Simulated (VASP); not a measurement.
# Cr (Im-3m) in VASP: a series of runs

Runs on Cr. Level: PBE. Tasks: single point, relaxation of cell and atoms.

Everything below comes from runs of VASP 6.6.1. Logs are shortened: lines on timing, memory, paths and dates and some standing lists are left out, and cuts for length are marked.

## Step 1: The cell of the first run

Symmetry: Im-3m, No. 229, cubic system. Conventional cell: a = 2.848 Å, b = 2.848 Å, c = 2.848 Å, α = 90.00°, β = 90.00°, γ = 90.00°. Within 3.3 Å of Cr (site symmetry m-3m) lie 14 Cr at 2.47 to 2.85 Å.

## Step 2: Single point, PBE

Contents of INCAR:

```
SYSTEM = Cr
PREC     = Accurate       ! precision mode
ENCUT    = 520            ! plane-wave cutoff, eV
EDIFF    = 1E-7           ! SCF threshold, eV
ISMEAR   = 0              ! smearing method
SIGMA    = 0.1            ! smearing width, eV
LREAL    = .False.        ! projectors in reciprocal space
LASPH    = .True.         ! aspherical terms in the spheres
NELM     = 60             ! most SCF steps
ALGO     = Fast           ! electronic algorithm
ISIF     = 2              ! what is computed and relaxed
LWAVE    = .False.        ! write WAVECAR
LCHARG   = .False.        ! write CHGCAR
GGA      = PE             ! functional
NBANDS   = 12             ! bands
```

Contents of KPOINTS:

```
Automatic mesh
0
Gamma
  20 20 20
  0 0 0
```

Contents of POSCAR:

```
Cr
1.0
   -1.4240226622      1.4240226622      1.4240226622
    1.4240226622     -1.4240226622      1.4240226622
    1.4240226622      1.4240226622     -1.4240226622
Cr
1
Direct
    0.0000000000      0.0000000000      0.0000000000
```

Potentials or basis: VASP PAW PBE potentials, release 64 (Cr_pv).

On the command line:

```sh
> cat potpaw_PBE.64/Cr_pv/POTCAR > POTCAR
> mpirun -np 1 vasp_std > vasp.out
```

OUTCAR:

```text
SYSTEM = Cr
   PREC = Accurate
   ENCUT = 520
   EDIFF = 1E-7
   ISMEAR = 0
   LREAL = .False.
   LASPH = .True.
   NELM = 60
   ISIF = 2
   GGA = PE

 ion  position               nearest neighbor table
   1  0.000  0.000  0.000-

  LATTYP: Found a body centered cubic cell.
 ALAT       =     2.8480453244

  Lattice vectors:

 A1 = (  -1.4240226622,   1.4240226622,   1.4240226622)
 A2 = (   1.4240226622,  -1.4240226622,   1.4240226622)
 A3 = (   1.4240226622,   1.4240226622,  -1.4240226622)

Analysis of symmetry for initial positions (statically):
=====================================================================
 Subroutine PRICEL returns:
 Original cell was already a primitive cell.

 Routine SETGRP: Setting up the symmetry group for a
 body centered cubic supercell.

 Subroutine GETGRP returns: Found 48 space group operations
 (whereof 48 operations were pure point group operations)
 out of a pool of 48 trial point group operations.

The static configuration has the point symmetry O_h .

Analysis of symmetry for dynamics (positions and initial velocities):
=====================================================================
 Subroutine PRICEL returns:
 Original cell was already a primitive cell.

 Routine SETGRP: Setting up the symmetry group for a
 body centered cubic supercell.

 Subroutine GETGRP returns: Found 48 space group operations
 (whereof 48 operations were pure point group operations)
 out of a pool of 48 trial point group operations.

The dynamic configuration has the point symmetry O_h .

 Subroutine INISYM returns: Found 48 space group operations
 (whereof 48 operations are pure point group operations),
 and found     1 'primitive' translations

----------------------------------------------------------------------------------------

                                     Primitive cell

  volume of cell :      11.5508

  direct lattice vectors                    reciprocal lattice vectors
    -1.424022662  1.424022662  1.424022662     0.000000000  0.351118008  0.351118008
     1.424022662 -1.424022662  1.424022662     0.351118008  0.000000000  0.351118008
     1.424022662  1.424022662 -1.424022662     0.351118008  0.351118008  0.000000000

  length of vectors
     2.466479602  2.466479602  2.466479602     0.496555848  0.496555848  0.496555848

  position of ions in fractional coordinates (direct lattice)
     0.000000000  0.000000000  0.000000000

  ion indices of the primitive-cell ions
   primitive index   ion index
                 1           1

----------------------------------------------------------------------------------------

 KPOINTS: Automatic mesh

Automatic generation of k-mesh.
 Grid dimensions read from file:
 generate k-points for:   20   20   20

 Generating k-lattice:

  Cartesian coordinates                     Fractional coordinates (reciprocal lattice)
     0.000000000  0.017555900  0.017555900     0.050000000  0.000000000  0.000000000
     0.017555900  0.000000000  0.017555900     0.000000000  0.050000000  0.000000000
     0.017555900  0.017555900  0.000000000     0.000000000  0.000000000  0.050000000

  Length of vectors
     0.024827792  0.024827792  0.024827792

  Shift w.r.t. Gamma in fractional coordinates (k-lattice)
     0.000000000  0.000000000  0.000000000

 Subroutine IBZKPT returns following result:
 ===========================================

 Found    256 irreducible k-points:

 Following reciprocal coordinates:
            Coordinates               Weight
  0.000000  0.000000  0.000000      1.000000
  0.050000  0.000000  0.000000     12.000000
  0.100000  0.000000  0.000000     12.000000
  0.150000  0.000000  0.000000     12.000000
  0.200000  0.000000  0.000000     12.000000
  0.250000  0.000000  0.000000     12.000000
[... 16 lines left out ...]
  0.200000  0.100000  0.000000     48.000000
  0.250000  0.100000  0.000000     48.000000
 [... further k-points ...]
   k-points           NKPTS =    256   k-points in BZ     NKDIM =    256   number of bands    NBANDS=     12
   number of dos      NEDOS =    301   number of ions     NIONS =      1
   total plane-waves  NPLWV =   5832
   dimension x,y,z NGX =    18 NGY =   18 NGZ =   18
   dimension x,y,z NGXF=    36 NGYF=   36 NGZF=   36
   ions per type =               1
   NGX,Y,Z   is equivalent  to a cutoff of  12.13, 12.13, 12.13 a.u.
   NGXF,Y,Z  is equivalent  to a cutoff of  24.26, 24.26, 24.26 a.u.
 SYSTEM =  Cr
   PREC   = accura    normal or accurate (medium, high low for compatibility)
   ISTART =      0    job   : 0-new  1-cont  2-samecut
   ICHARG =      2    charge: 1-file 2-atom 10-const
   ISPIN  =      1    spin polarized calculation?
   LNONCOLLINEAR =      F non collinear calculations
   LSORBIT =      F    spin-orbit coupling
   LASPH  =      T    aspherical Exc in radial PAW
   ENCUT  =  520.0 eV  38.22 Ry    6.18 a.u.   4.59  4.59  4.59*2*pi/ulx,y,z
   NELM   =     60;   NELMIN=  2; NELMDL= -5     # of ELM steps
   EDIFF  = 0.1E-06   stopping-criterion for ELM
   LREAL  =      F    real-space projection
   EDIFFG = 0.1E-05   stopping-criterion for IOM
   NSW    =      0    number of steps for IOM
   IBRION =     -1    ionic relax: 0-MD 1-quasi-New 2-CG
   NFREE  =      0    steps in history (QN), initial steepest desc. (CG)
   ISIF   =      2    stress and relaxation
   ISYM   =      2    0-nonsym 1-usesym 2-fastsym
   POTIM  = 0.5000    time-step for ionic-motion
   TEBEG  =    0.0;   TEEND  =   0.0 temperature during run
   PSTRESS=    0.0 pullay stress
   NELECT =      12.0000    total number of electrons
   NUPDOWN=      -1.0000    fix difference up-down
   EMIN   =  10.00;   EMAX   =-10.00  energy-range for DOS
   EFERMI =   0.00;   METHOD = LEGACY
   ISMEAR =     0;   SIGMA  =   0.10  broadening in eV -4-tet -1-fermi 0-gaus
   EFERMI_NEDOS =   21; number of points for ismear=-14 and -15
   IALGO  =     68    algorithm
   IMIX   =      4    mixing-type and parameters
     AMIX     =   0.40;   BMIX     =  1.00
     AMIX_MAG =   1.60;   BMIX_MAG =  1.00
  volume/ion in A,a.u.               =      11.55        77.95
  Fermi-wavevector in a.u.,A,eV,Ry     =   1.658053  3.133265 37.404307  2.749139
  Thomas-Fermi vector in A             =   2.745700
   LORBIT       =      0    0 simple, 1 ext, 2 COOP (PROOUT), +10 PAW based schemes
   GGA     = PE    functional components
   LHFCALC =     F    Hartree Fock is set to
   AEXX    =    0.0000 exact exchange contribution
   IVDW    =     0    specifies the selected vdW correction
   LEPSILON=     F    determine dielectric tensor
   LRPA    =     F    only Hartree local field effects (RPA)
 non-spin polarized calculation
 RMM-DIIS sequential band-by-band and
 Gauss-broadening in eV      SIGMA  =   0.10
  energy-cutoff  :      520.00
  volume of cell :       11.55
 maximum number of plane-waves:       329
   NGX =  9   NGY =  9   NGZ =  9

 number of electron      11.9999994 magnetization

 Free energy of the ion-electron system (eV)
  ---------------------------------------------------
  ext. energy  EPLUGINS =         0.00000000
  ---------------------------------------------------
  free energy    TOTEN  =        -9.51873124 eV

  energy without entropy =       -9.51528950  energy(sigma->0) =       -9.51701037

 E-fermi :  10.9909     XC(G=0): -13.6738

 val. band max:       10.9843578628   @ k =   0.4500   0.1000  -0.0000
 cond. band min:      11.0011242958   @ k =  -0.1500   0.2000   0.1000
 fundamental gap:      0.0167664330
 Fermi energy:        10.9908542859

 k-point     1 :       0.0000    0.0000    0.0000
  band No.  band energies     occupation
      1     -31.7535      2.00000
      2     -31.7535      2.00000
      3     -31.7535      2.00000
      4       3.1156      2.00000
      5      10.0617      2.00000
      6      10.0617      2.00000
      7      10.0617      2.00000
      8      12.1154      0.00000
      9      12.1154      0.00000
     10      18.0806      0.00000
     11      33.2750      0.00000
     12      33.2750      0.00000

 k-point     2 :       0.0500    0.0000    0.0000
  band No.  band energies     occupation
      1     -31.7770      2.00000
      2     -31.7607      2.00000
      3     -31.7537      2.00000
      4       3.2258      2.00000
      5      10.0189      2.00000
      6      10.0551      2.00000
      7      10.1362      2.00000
      8      12.0665      0.00000
      9      12.1184      0.00000
     10      18.0806      0.00000
     11      33.0157      0.00000
     12      33.2585      0.00000

 k-point     3 :       0.1000    0.0000    0.0000
  band No.  band energies     occupation
      1     -31.8448      2.00000
      2     -31.7815      2.00000
      3     -31.7541      2.00000
      4       3.5490      2.00000
      5       9.8964      2.00000
      6      10.0253      2.00000
      7      10.3558      2.00000
      8      11.9460      0.00000
      9      12.1283      0.00000
     10      18.0805      0.00000
     11      32.2670      0.00000
     12      33.0903      0.00000
[... 286 lines left out ...]
 k-point    23 :       0.2000    0.1000    0.0000
  band No.  band energies     occupation
      1     -32.2484      2.00000
      2     -31.9016      2.00000
      3     -31.7859      2.00000
      4       5.6906      2.00000
      5       9.2430      2.00000
      6       9.4983      2.00000
      7      11.6470      0.00000
      8      12.0439      0.00000
      9      12.3633      0.00000
     10      18.0798      0.00000
     11      27.8772      0.00000
     12      29.9979      0.00000

 k-point    24 :       0.2500    0.1000    0.0000
  band No.  band energies     occupation
      1     -32.3714      2.00000
      2     -31.9528      2.00000
      3     -31.7882      2.00000
      4       6.3059      2.00000
      5       9.0137      2.00000
      6       9.5338      2.00000
      7      11.7395      0.00000
      8      12.3936      0.00000
      9      12.7292      0.00000
     10      18.0794      0.00000
     11      26.0528      0.00000
     12      29.1647      0.00000

 [... further k-points ...]
[... 5 lines left out ...]
  --------------------------------------------------------------------------------------
  -------------------------------------------------------------------------------------
  Total       -0.0409709     -0.0409709     -0.0409709     -0.0000000      0.0000000     -0.0000000
  in kB       -5.6829650     -5.6829650     -5.6829650     -0.0000000      0.0000000     -0.0000000
  external PRESSURE =      -5.6829650 kB  Pullay stress =       0.0000000 kB

 VOLUME and BASIS-vectors are now :
 -----------------------------------------------------------------------------
  energy-cutoff  :      520.00
  volume of cell :       11.55
      direct lattice vectors                 reciprocal lattice vectors
    -1.424022662  1.424022662  1.424022662     0.000000000  0.351118008  0.351118008
     1.424022662 -1.424022662  1.424022662     0.351118008  0.000000000  0.351118008
     1.424022662  1.424022662 -1.424022662     0.351118008  0.351118008  0.000000000

 POSITION                                       TOTAL-FORCE (eV/Angst)
 -----------------------------------------------------------------------------------
      0.00000      0.00000      0.00000        -0.000000      0.000000      0.000000
 -----------------------------------------------------------------------------------
    total drift:                                0.000000      0.000000      0.000000

  FREE ENERGIE OF THE ION-ELECTRON SYSTEM (eV)
  ---------------------------------------------------
  free  energy   TOTEN  =        -9.5187312413 eV

  energy  without entropy=       -9.5152894986  energy(sigma->0) =       -9.51701037
```

Run time: 17 s. Hardware: 1 thread of Intel Xeon Platinum 8481C at 2.70GHz (Sapphire Rapids), shared host; peak memory 0.13 GiB.

What came out:

```
Free energy            : -9.5187 eV
Pressure               : -0.6 GPa
Band gap on the k mesh : zero (band 6 reaches 13.42 eV, above the bottom of band 7 at 10.06 eV)
```

Levels at points of the mesh, in eV from the Fermi level:
```csv
k point,band 2,band 3,band 4,band 5,band 6,band 7,band 8,band 9,band 10,band 11
"(0.00, 0.00, 0.00)",-42.74,-42.74,-7.88,-0.93,-0.93,-0.93,1.12,1.12,7.09,22.28
"(0.50, 0.00, 0.00)",-43.03,-42.75,-4.45,-2.47,1.10,1.12,1.46,2.82,7.08,9.90
"(0.50, 0.50, 0.50)",-43.37,-43.37,-4.33,-4.33,2.42,2.42,2.42,7.09,10.59,10.59
```

Caveat: the run has no spin polarisation.

## Step 3: Relaxation of cell and atoms, PBE

Contents of INCAR:

```
SYSTEM = Cr
PREC     = Accurate       ! precision mode
ENCUT    = 600            ! plane-wave cutoff, eV
EDIFF    = 1E-6           ! SCF threshold, eV
ISMEAR   = 0              ! smearing method
SIGMA    = 0.1            ! smearing width, eV
LREAL    = .False.        ! projectors in reciprocal space
LASPH    = .True.         ! aspherical terms in the spheres
NELM     = 80             ! most SCF steps
ALGO     = Normal         ! electronic algorithm
ISIF     = 3              ! what is computed and relaxed
LWAVE    = .False.        ! write WAVECAR
LCHARG   = .False.        ! write CHGCAR
GGA      = PE             ! functional
IBRION   = 2              ! ionic algorithm
NSW      = 80             ! ionic steps
EDIFFG   = -0.01          ! ionic threshold
```

Contents of KPOINTS:

```
regular mesh
0
Gamma
  20 20 20
  0 0 0
```

Contents of POSCAR:

```
Cr
1.0
   -1.4245271504      1.4245271504      1.4245271504
    1.4245271504     -1.4245271504      1.4245271504
    1.4245271504      1.4245271504     -1.4245271504
Cr
1
Direct
    0.0000000000      0.0000000000      0.0000000000
```

Potentials or basis: VASP PAW PBE potentials, release 64 (Cr_pv).

On the command line:

```sh
> cat potpaw_PBE.64/Cr_pv/POTCAR > POTCAR
> mpirun -np 1 vasp_std > vasp.out
```

It took 43 s on 1 thread of Intel Xeon Platinum 8259CL at 2.50GHz (Skylake/Cascade Lake), shared host; peak memory 0.16 GiB.

Results (log left out):

| Item | Value |
| --- | --- |
| Free energy | -9.5186 eV |
| Relaxed volume | 11.52 Å³/atom |
| Relaxed cell | a = 2.465 Å, b = 2.465 Å, c = 2.465 Å, α = 109.47°, β = 109.47°, γ = 109.47° |
| Space group after relaxing (to 0.05 Å) | Im-3m (No. 229) |
| Energy gained by relaxing | 0.1 meV/atom |
| Ionic steps | 3 |
| Pressure after relaxing | 0.0 GPa |
| Band gap on the k mesh | zero (band 6 reaches 13.46 eV, above the bottom of band 7 at 10.09 eV) |

The path:
| step | energy change (eV) | largest force (eV/Å) | pressure (GPa) | volume (Å³) |
| --- | --- | --- | --- | --- |
| 1 | 0.0000 | 0.0000 | -0.89 | 11.56 |
| 2 | 0.0002 | 0.0000 | 1.56 | 11.46 |
| 3 | -0.0001 | 0.0000 | 0.02 | 11.52 |

Final structure:
```yaml
crystal:
  lattice:
    - [-1.42290, 1.42290, 1.42290]
    - [1.42290, -1.42290, 1.42290]
    - [1.42290, 1.42290, -1.42290]
  atoms:
    - { symbol: Cr, position: [0.00000, 0.00000, 0.00000] }
```

Levels at points of the mesh, in eV from the Fermi level:
| k point | band 3 | band 4 | band 5 | band 6 | band 7 | band 8 | band 9 | band 10 |
| --- | --- | --- | --- | --- | --- | --- | --- | --- |
| (0.00, 0.00, 0.00) | -42.74 | -7.88 | -0.93 | -0.93 | -0.93 | 1.13 | 1.13 | 7.09 |
| (0.50, 0.00, 0.00) | -42.75 | -4.46 | -2.48 | 1.10 | 1.13 | 1.47 | 2.83 | 7.09 |
| (0.50, 0.50, 0.50) | -43.37 | -4.34 | -4.34 | 2.43 | 2.43 | 2.43 | 7.09 | 10.61 |

Caveat: the run has no spin polarisation. Spin polarisation is off, so any magnetic state and its effect on volume and gap are missing.
